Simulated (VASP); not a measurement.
# TePt2 (P4/mmm) in VASP: further runs

The runs below take TePt2 through single point, relaxation of cell and atoms, with PBE.

All numbers are computed with VASP 6.6.1; they aren't measurements. Logs are shortened: lines on timing, memory, paths and dates and some standing lists are left out, and cuts for length are marked.

## (1) The cell of the first run

The structure is tetragonal, space group P4/mmm (No. 123). Conventional cell: a = 2.869 Å, b = 2.869 Å, c = 7.806 Å, α = 90.00°, β = 90.00°, γ = 90.00°. Te (site symmetry 4/mmm) has 2 Pt at 2.62 Å and 4 Te at 2.87 Å within 3.5 Å. Pt (site symmetry 4mm) has 5 Pt at 2.56 to 2.87 Å and 1 Te at 2.62 Å within 3.4 Å.

The cell was generated, and may not be a known phase.

## (2) Single point, PBE

INCAR reads:

```
  PREC = Accurate
  ENCUT = 500
  EDIFF = 1E-6
  ISMEAR = 0
  SIGMA = 0.2
  LREAL = False
  LASPH = True
  NELM = 120
  ALGO = Normal
  ISIF = 2
  LWAVE = False
  LCHARG = False
  GGA = PE
  NBANDS = 20
  GGA_COMPAT = False
```

KPOINTS reads:

```
regular mesh
0
Gamma
  6 6 3
```

POSCAR reads:

```
TePt2
1.0
    2.8689357750      0.0000000000      0.0000000000
    0.0000000000      2.8689357750      0.0000000000
    0.0000000000      0.0000000000      7.8056773180
Te Pt
1 2
Direct
    0.0000000000      0.0000000000      0.0000000000
    0.0000000000      0.0000000000      0.3357808746
    0.0000000000      0.0000000000      0.6642191254
```

Potentials or basis: VASP PAW PBE potentials, release 64 (Te, Pt).

On the command line:

```
cat potpaw_PBE.64/Te/POTCAR potpaw_PBE.64/Pt/POTCAR > POTCAR
mpirun -np 1 vasp_std > vasp.out
```

OUTCAR:

```text
PREC = Accurate
   ENCUT = 500
   EDIFF = 1E-6
   ISMEAR = 0
   LREAL = False
   LASPH = True
   NELM = 120
   ISIF = 2
   GGA = PE

 ion  position               nearest neighbor table
   1  0.000  0.000  0.000-   2 2.62   3 2.62
   2  0.000  0.000  0.336-   3 2.56   1 2.62
   3  0.000  0.000  0.664-   2 2.56   1 2.62

  LATTYP: Found a simple tetragonal cell.
 ALAT       =     2.8689357750
 C/A-ratio  =     2.7207570786

  Lattice vectors:

 A1 = (   2.8689357750,   0.0000000000,   0.0000000000)
 A2 = (   0.0000000000,   2.8689357750,   0.0000000000)
 A3 = (   0.0000000000,   0.0000000000,   7.8056773180)

Analysis of symmetry for initial positions (statically):
=====================================================================
 Subroutine PRICEL returns:
 Original cell was already a primitive cell.

 Routine SETGRP: Setting up the symmetry group for a
 simple tetragonal supercell.

 Subroutine GETGRP returns: Found 16 space group operations
 (whereof 16 operations were pure point group operations)
 out of a pool of 16 trial point group operations.

The static configuration has the point symmetry D_4h.

Analysis of symmetry for dynamics (positions and initial velocities):
=====================================================================
 Subroutine PRICEL returns:
 Original cell was already a primitive cell.

 Routine SETGRP: Setting up the symmetry group for a
 simple tetragonal supercell.

 Subroutine GETGRP returns: Found 16 space group operations
 (whereof 16 operations were pure point group operations)
 out of a pool of 16 trial point group operations.

The dynamic configuration has the point symmetry D_4h.

 Subroutine INISYM returns: Found 16 space group operations
 (whereof 16 operations are pure point group operations),
 and found     1 'primitive' translations

----------------------------------------------------------------------------------------

                                     Primitive cell

  volume of cell :      64.2469

  direct lattice vectors                    reciprocal lattice vectors
     2.868935775  0.000000000  0.000000000     0.348561306  0.000000000  0.000000000
     0.000000000  2.868935775  0.000000000     0.000000000  0.348561306  0.000000000
     0.000000000  0.000000000  7.805677318     0.000000000  0.000000000  0.128111881

  length of vectors
     2.868935775  2.868935775  7.805677318     0.348561306  0.348561306  0.128111881

  position of ions in fractional coordinates (direct lattice)
     0.000000000  0.000000000  0.000000000
     0.000000000  0.000000000  0.335780875
     0.000000000  0.000000000  0.664219125

  ion indices of the primitive-cell ions
   primitive index   ion index
                 1           1
                 2           2
                 3           3

----------------------------------------------------------------------------------------

 KPOINTS: regular mesh

Automatic generation of k-mesh.
 Grid dimensions read from file:
 generate k-points for:    6    6    3

 Generating k-lattice:

  Cartesian coordinates                     Fractional coordinates (reciprocal lattice)
     0.058093551  0.000000000  0.000000000     0.166666667  0.000000000  0.000000000
     0.000000000  0.058093551  0.000000000     0.000000000  0.166666667  0.000000000
     0.000000000  0.000000000  0.042703960     0.000000000  0.000000000  0.333333333

  Length of vectors
     0.058093551  0.058093551  0.042703960

  Shift w.r.t. Gamma in fractional coordinates (k-lattice)
     0.000000000  0.000000000  0.000000000

 Subroutine IBZKPT returns following result:
 ===========================================

 Found     20 irreducible k-points:

 Following reciprocal coordinates:
            Coordinates               Weight
  0.000000  0.000000  0.000000      1.000000
  0.166667  0.000000  0.000000      4.000000
  0.333333  0.000000  0.000000      4.000000
  0.500000  0.000000  0.000000      2.000000
  0.166667  0.166667  0.000000      4.000000
  0.333333  0.166667  0.000000      8.000000
[... 12 lines left out ...]
  0.500000  0.333333  0.333333      8.000000
  0.500000  0.500000  0.333333      2.000000
   k-points           NKPTS =     20   k-points in BZ     NKDIM =     20   number of bands    NBANDS=     20
   number of dos      NEDOS =    301   number of ions     NIONS =      3
   total plane-waves  NPLWV =  34560
   dimension x,y,z NGX =    24 NGY =   24 NGZ =   60
   dimension x,y,z NGXF=    48 NGYF=   48 NGZF=  120
   ions per type =               1   2
   NGX,Y,Z   is equivalent  to a cutoff of  13.91, 13.91, 12.78 a.u.
   NGXF,Y,Z  is equivalent  to a cutoff of  27.81, 27.81, 25.56 a.u.
 SYSTEM =  unknown system
   PREC   = accura    normal or accurate (medium, high low for compatibility)
   ISTART =      0    job   : 0-new  1-cont  2-samecut
   ICHARG =      2    charge: 1-file 2-atom 10-const
   ISPIN  =      1    spin polarized calculation?
   LNONCOLLINEAR =      F non collinear calculations
   LSORBIT =      F    spin-orbit coupling
   LASPH  =      T    aspherical Exc in radial PAW
   ENCUT  =  500.0 eV  36.75 Ry    6.06 a.u.   5.23  5.23 14.23*2*pi/ulx,y,z
   NELM   =    120;   NELMIN=  2; NELMDL= -5     # of ELM steps
   EDIFF  = 0.1E-05   stopping-criterion for ELM
   LREAL  =      F    real-space projection
   EDIFFG = 0.1E-04   stopping-criterion for IOM
   NSW    =      0    number of steps for IOM
   IBRION =     -1    ionic relax: 0-MD 1-quasi-New 2-CG
   NFREE  =      0    steps in history (QN), initial steepest desc. (CG)
   ISIF   =      2    stress and relaxation
   ISYM   =      2    0-nonsym 1-usesym 2-fastsym
   POTIM  = 0.5000    time-step for ionic-motion
   TEBEG  =    0.0;   TEEND  =   0.0 temperature during run
   PSTRESS=    0.0 pullay stress
   NELECT =      26.0000    total number of electrons
   NUPDOWN=      -1.0000    fix difference up-down
   EMIN   =  10.00;   EMAX   =-10.00  energy-range for DOS
   EFERMI =   0.00;   METHOD = LEGACY
   ISMEAR =     0;   SIGMA  =   0.20  broadening in eV -4-tet -1-fermi 0-gaus
   EFERMI_NEDOS =   21; number of points for ismear=-14 and -15
   IALGO  =     38    algorithm
   IMIX   =      4    mixing-type and parameters
     AMIX     =   0.40;   BMIX     =  1.00
     AMIX_MAG =   1.60;   BMIX_MAG =  1.00
  volume/ion in A,a.u.               =      21.42       144.52
  Fermi-wavevector in a.u.,A,eV,Ry     =   1.210919  2.288306 19.950570  1.466326
  Thomas-Fermi vector in A             =   2.346451
   LORBIT       =      0    0 simple, 1 ext, 2 COOP (PROOUT), +10 PAW based schemes
   GGA     = PE    functional components
   LHFCALC =     F    Hartree Fock is set to
   AEXX    =    0.0000 exact exchange contribution
   IVDW    =     0    specifies the selected vdW correction
   LEPSILON=     F    determine dielectric tensor
   LRPA    =     F    only Hartree local field effects (RPA)
 non-spin polarized calculation
 Gauss-broadening in eV      SIGMA  =   0.20
  energy-cutoff  :      500.00
  volume of cell :       64.25
 maximum number of plane-waves:      1653
 NGX is ok and might be reduce to    24

 number of electron      26.0000002 magnetization

 Free energy of the ion-electron system (eV)
  ---------------------------------------------------
  ext. energy  EPLUGINS =         0.00000000
  ---------------------------------------------------
  free energy    TOTEN  =       -14.06573240 eV

  energy without entropy =      -13.99083692  energy(sigma->0) =      -14.02828466

 E-fermi :   7.9391     XC(G=0): -11.2743

 val. band max:        7.9315320726   @ k =   0.3333   0.1667   0.3333
 cond. band min:       7.9790464490   @ k =   0.1667   0.1667   0.0000
 fundamental gap:      0.0475143764
 Fermi energy:         7.9390566678

 k-point     1 :       0.0000    0.0000    0.0000
  band No.  band energies     occupation
      1      -7.1169      2.00000
      2       1.0740      2.00000
      3       2.1346      2.00000
      4       3.9102      2.00000
      5       3.9559      2.00000
      6       4.0893      2.00000
[... 12 lines left out ...]
     19      17.5381      0.00000
     20      20.2524      0.00000

 k-point     2 :       0.1667    0.0000    0.0000
  band No.  band energies     occupation
      1      -6.6465      2.00000
      2       1.5054      2.00000
      3       2.6985      2.00000
      4       3.9773      2.00000
      5       4.2425      2.00000
      6       4.4853      2.00000
[... 12 lines left out ...]
     19      17.2814      0.00000
     20      18.9129      0.00000

 k-point     3 :       0.3333    0.0000    0.0000
  band No.  band energies     occupation
      1      -5.3389      2.00000
      2       2.3170      2.00000
      3       2.5386      2.00000
      4       3.7339      2.00000
      5       4.4131      2.00000
      6       4.5684      2.00000
[... 12 lines left out ...]
     19      14.5831      0.00000
     20      17.7429      0.00000

 k-point     4 :       0.5000    0.0000    0.0000
  band No.  band energies     occupation
      1      -4.1947      2.00000
      2       0.3492      2.00000
      3       3.2882      2.00000
      4       4.0999      2.00000
      5       4.2539      2.00000
      6       4.4668      2.00000
[... 12 lines left out ...]
     19      15.8813      0.00000
     20      16.1160      0.00000

 k-point     5 :       0.1667    0.1667    0.0000
  band No.  band energies     occupation
      1      -6.1762      2.00000
      2       1.9229      2.00000
      3       3.2703      2.00000
      4       4.1264      2.00000
      5       4.7811      2.00000
      6       4.8523      2.00000
[... 12 lines left out ...]
     19      18.0545      0.00000
     20      19.5132      0.00000
[... 261 lines left out ...]
      6       5.4331      2.00000
[... 12 lines left out ...]
     19      15.4088      0.00000
     20      15.7473      0.00000

 k-point    18 :       0.3333    0.3333    0.3333
  band No.  band energies     occupation
      1      -3.5148      2.00000
      2       2.7520      2.00000
      3       3.5799      2.00000
      4       4.0089      2.00000
      5       4.5400      2.00000
      6       4.9468      2.00000
[... 12 lines left out ...]
     19      15.0667      0.00000
     20      17.6187      0.00000

 k-point    19 :       0.5000    0.3333    0.3333
  band No.  band energies     occupation
      1      -2.3132      2.00000
      2       1.8164      2.00000
      3       3.1085      2.00000
      4       4.2903      2.00000
      5       4.4137      2.00000
      6       4.5727      2.00000
[... 12 lines left out ...]
     19      14.2116      0.00000
     20      16.3499      0.00000

 k-point    20 :       0.5000    0.5000    0.3333
  band No.  band energies     occupation
      1      -0.9947      2.00000
      2       2.5339      2.00000
      3       2.5339      2.00000
      4       3.4052      2.00000
      5       4.1069      2.00000
      6       4.5339      2.00000
[... 12 lines left out ...]
     19      15.2779      0.00000
     20      15.2779      0.00000

------------------------ aborting loop because EDIFF is reached ----------------------------------------

  FORCE on cell =-STRESS in cart. coord.  units (eV):
  Direction    XX          YY          ZZ          XY          YZ          ZX
  --------------------------------------------------------------------------------------
  -------------------------------------------------------------------------------------
  Total       -0.0382736     -0.0382736      0.1072532      0.0000000      0.0000000      0.0000000
  in kB       -0.9544591     -0.9544591      2.6746605      0.0000000      0.0000000      0.0000000
  external PRESSURE =       0.2552474 kB  Pullay stress =       0.0000000 kB

 VOLUME and BASIS-vectors are now :
 -----------------------------------------------------------------------------
  energy-cutoff  :      500.00
  volume of cell :       64.25
      direct lattice vectors                 reciprocal lattice vectors
     2.868935775  0.000000000  0.000000000     0.348561306  0.000000000  0.000000000
     0.000000000  2.868935775  0.000000000     0.000000000  0.348561306  0.000000000
     0.000000000  0.000000000  7.805677318     0.000000000  0.000000000  0.128111881

 POSITION                                       TOTAL-FORCE (eV/Angst)
 -----------------------------------------------------------------------------------
      0.00000      0.00000      0.00000         0.000000     -0.000000      0.000000
      0.00000      0.00000      2.62100        -0.000000     -0.000000      0.008814
      0.00000      0.00000      5.18468         0.000000      0.000000     -0.008814
 -----------------------------------------------------------------------------------
    total drift:                                0.000000     -0.000000      0.000000

  FREE ENERGIE OF THE ION-ELECTRON SYSTEM (eV)
  ---------------------------------------------------
  free  energy   TOTEN  =       -14.0657324001 eV

  energy  without entropy=      -13.9908369192  energy(sigma->0) =      -14.02828466
```

Run time: 53 s. Hardware: 1 thread of Intel Xeon (Emerald Rapids), shared host; peak memory 0.18 GiB.

What came out:

```yaml
Free_energy: -14.0657 eV
Pressure: 0.0 GPa
Largest_force: 0.009 eV/Å
Band_gap_on_the_k_mesh: zero (bands 13 and 14 overlap by 2.32 eV)
```

Forces in eV/Å, atoms in the order of the input:
```
Te   0.000  0.000  0.000
Pt   0.000  0.000  0.009
Pt   0.000  0.000 -0.009
```

Stress tensor (GPa, compression positive):
```
-0.10  0.00  0.00
 0.00 -0.10  0.00
 0.00  0.00  0.27
```

Levels at points of the mesh, in eV from the Fermi level:
```csv
k point,band 9,band 10,band 11,band 12,band 13,band 14,band 15,band 16,band 17,band 18
"(0.00, 0.00, 0.00)",-1.75,-0.36,-0.36,0.06,0.22,2.91,3.28,3.28,4.81,7.18
"(0.50, 0.00, 0.00)",-1.48,-1.28,-1.02,-0.18,1.34,1.90,2.76,3.03,5.70,6.77
"(0.50, 0.50, 0.00)",-2.73,-1.95,-1.95,1.11,1.23,2.20,3.25,5.06,5.06,5.98
```

Caveat: the k points lie up to 0.37 Å⁻¹ apart, too coarse for converged energies and pressures of a metal; spin-orbit coupling is left out, which moves the levels of the heavy elements.

## (3) Relaxation of cell and atoms, PBE

This run uses another cell than the first one, of 24.08 Å³/atom.

INCAR reads:

```
SYSTEM = TePt2
PREC = Accurate
ENCUT = 500
EDIFF = 1E-7
ISMEAR = 0
SIGMA = 0.2
LREAL = .False.
LASPH = .True.
NELM = 120
ALGO = Normal
ISIF = 3
LWAVE = .False.
LCHARG = .False.
GGA = PE
IBRION = 2
NSW = 36
EDIFFG = -0.08
GGA_COMPAT = .False.
NELMIN = 4
```

KPOINTS reads:

```
regular mesh
0
Gamma
  6 6 3
  0 0 0
```

POSCAR reads:

```
TePt2
1.0
    3.3679563300      0.0000000000      0.0000000000
    0.0000000000      3.3679563300      0.0000000000
    0.0000000000      0.0000000000      6.3674847700
Te Pt
1 2
Direct
    0.0000000000      0.0000000000      0.0000000000
    0.0000000000      0.0000000000      0.3353253100
    0.0000000000      0.0000000000      0.6646746900
```

Potentials or basis: VASP PAW PBE potentials, release 64 (Te, Pt).

On the command line:

```
cat potpaw_PBE.64/Te/POTCAR potpaw_PBE.64/Pt/POTCAR > POTCAR
mpirun -np 1 vasp_std > vasp.out
```

OUTCAR:

```text
SYSTEM = TePt2
   PREC = Accurate
   ENCUT = 500
   EDIFF = 1E-7
   ISMEAR = 0
   LREAL = .False.
   LASPH = .True.
   NELM = 120
   ISIF = 3
   GGA = PE
   IBRION = 2
   NSW = 36
   EDIFFG = -0.08
   NELMIN = 4

 ion  position               nearest neighbor table
   1  0.000  0.000  0.000-   2 2.14   3 2.14
   2  0.000  0.000  0.335-   3 2.10   1 2.14
   3  0.000  0.000  0.665-   2 2.10   1 2.14

  LATTYP: Found a simple tetragonal cell.
 ALAT       =     3.3679563300
 C/A-ratio  =     1.8906078779

  Lattice vectors:

 A1 = (   3.3679563300,   0.0000000000,   0.0000000000)
 A2 = (   0.0000000000,   3.3679563300,   0.0000000000)
 A3 = (   0.0000000000,   0.0000000000,   6.3674847700)

[... 181 lines left out ...]
  Total       -2.2519386     -2.2519386     68.2563337      0.0000000      0.0000000      0.0000000
  in kB      -49.9535452    -49.9535452   1514.0935911      0.0000000      0.0000000      0.0000000
  external PRESSURE =     471.3955002 kB  Pullay stress =       0.0000000 kB
[... 1304 lines left out ...]
      4       6.6795      2.00000
      5       8.5229      2.00000
      6       8.8305      2.00000
[... 9 lines left out ...]
     16      19.5023      0.00000
     17      19.5023      0.00000

[... ionic steps 4 to 15 ...]

--------------------------------------- Ionic step       16  -------------------------------------------

 number of electron      25.9999999 magnetization

------------------------ aborting loop because EDIFF is reached ----------------------------------------
[... 69 lines left out ...]
--------------------------------------- Ionic step       18  -------------------------------------------

 number of electron      26.0000001 magnetization

 Free energy of the ion-electron system (eV)
  ---------------------------------------------------
  ext. energy  EPLUGINS =         0.00000000
  ---------------------------------------------------
  free energy    TOTEN  =       -14.06496845 eV

  energy without entropy =      -13.99048658  energy(sigma->0) =      -14.02772752

 E-fermi :   7.9322     XC(G=0): -11.2715

 val. band max:        7.9255742382   @ k =   0.3333   0.1667   0.3333
 cond. band min:       7.9734315465   @ k =   0.1667   0.1667   0.0000
 fundamental gap:      0.0478573083
 Fermi energy:         7.9322072921
[... 428 lines left out ...]
  FREE ENERGIE OF THE ION-ELECTRON SYSTEM (eV)
  ---------------------------------------------------
  free  energy   TOTEN  =       -14.0649684458 eV

  energy  without entropy=      -13.9904865844  energy(sigma->0) =      -14.02772752

 reached required accuracy - stopping structural energy minimisation
```

OSZICAR:

```text
N       E                     dE             d eps       ncg     rms          rms(c)
DAV:   1     0.142087245911E+03    0.14209E+03   -0.11616E+04   680   0.129E+03
DAV:   2    -0.391223288046E+01   -0.14600E+03   -0.14261E+03   896   0.252E+02
DAV:   3    -0.824227228419E+01   -0.43300E+01   -0.42797E+01   823   0.444E+01
[... 255 lines left out ...]
DAV:   3    -0.140650300234E+02    0.15583E-02   -0.65472E-03   709   0.439E-01    0.120E-01
DAV:   4    -0.140649818308E+02    0.48193E-04   -0.25660E-04   704   0.104E-01    0.550E-02
DAV:   5    -0.140649706393E+02    0.11192E-04   -0.39252E-05   765   0.382E-02    0.357E-02
DAV:   6    -0.140649684827E+02    0.21566E-05   -0.10393E-05   756   0.183E-02    0.164E-02
DAV:   7    -0.140649684458E+02    0.36892E-07   -0.60303E-07   718   0.501E-03
  18 F= -.14064968E+02 E0= -.14027728E+02  d E =-.104105E-02
```

It took 8.2 min on 1 thread of Intel Xeon 8481C, shared host; peak memory 0.22 GiB.

Results:

| Quantity | Value |
| --- | --- |
| Free energy | -14.0650 eV |
| Relaxed volume | 21.42 Å³/atom |
| Relaxed cell | a = 2.871 Å, b = 2.871 Å, c = 7.799 Å, α = 90.00°, β = 90.00°, γ = 90.00° |
| Space group after relaxing (to 0.1 Å) | P4/mmm (No. 123) |
| Pressure after relaxing | 0.0 GPa |
| Largest force after relaxing | 0.014 eV/Å |
| Band gap on the k mesh | zero (bands 13 and 14 overlap by 2.32 eV) |

Forces in eV/Å, atoms in the order of the input:
```
Te   0.000  0.000  0.000
Pt   0.000  0.000  0.014
Pt   0.000  0.000 -0.014
```

Final structure:
```
CELL_PARAMETERS angstrom
2.87073 0.00000 0.00000
0.00000 2.87073 0.00000
0.00000 0.00000 7.79925
ATOMIC_POSITIONS crystal
Te 0.00000 0.00000 0.00000
Pt 0.00000 0.00000 0.33572
Pt 0.00000 0.00000 0.66428
```

Caveat: a cell axis changed by over 15 % at a fixed basis, so the end point is rough; spin-orbit coupling is left out, which moves the levels of the heavy elements.

The gap in the log of VASP goes by the Fermi energy; the results here count the filled bands.